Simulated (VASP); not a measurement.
Te3WCl2, 6 atoms in the cell. Symmetry: P-6m2, No. 187, hexagonal system. Conventional cell: a = 4.854 Å, b = 4.854 Å, c = 8.801 Å, α = 90.00°, β = 90.00°, γ = 120.00°. Te (site symmetry -6m2) has 3 Te at 2.80 Å within 3.7 Å. Within 3.7 Å of Te (site symmetry -6m2) lie 3 Te at 2.80 Å. Te (site symmetry -6m2) has 3 W at 2.80 Å and 6 Cl at 3.25 Å within 3.7 Å. Within 3.7 Å of W (site symmetry -6m2) lie 3 Te at 2.80 Å and 6 Cl at 3.25 Å. Within 4.3 Å of Cl (site symmetry 3m) lie 3 W at 3.25 Å and 9 Te at 3.25 to 3.93 Å and 1 Cl at 3.29 Å. The cell was generated, and may not be a known phase.

| Item | Value |
| --- | --- |
| Program | VASP 6.6.1 |
| Task | relaxation of cell and atoms |
| Functional | PBE |
| Potentials or basis | VASP PAW PBE potentials, release 64 (Te, W_sv, Cl) |
| Cutoff | 600 eV |
| k mesh | 12 × 12 × 4 |
| Occupations | gaussian, width 0.1 eV |
| Spin | collinear spin |
| Starting moments | [0.0, 0.0, -0.27, 2.18, 0.0, 0.0] μB |
| Dipole correction | no |
| Further INCAR settings | ALGO = Normal; EDIFF = 1e-06; IBRION = 2; EDIFFG = -0.01; NSW = 100; ISIF = 3 |

Potentials or basis: VASP PAW PBE potentials, release 64 (Te, W_sv, Cl).

The run is started by

```bash
$ cat potpaw_PBE.64/Te/POTCAR potpaw_PBE.64/W_sv/POTCAR potpaw_PBE.64/Cl/POTCAR > POTCAR
$ mpirun -np 4 vasp_std > vasp.out
```

Hardware: 4 MPI ranks on Intel(R) Xeon(R) Platinum 8488C (Sapphire Rapids) (shared host).

Question: Estimate the wall time of this run.

Answer: Run time: 11 min on 4 MPI ranks on Intel(R) Xeon(R) Platinum 8488C (Sapphire Rapids), with other jobs on the host, peak memory 0.81 GiB a rank. Counts: scf iterations 75, k points 57, ion steps 9.
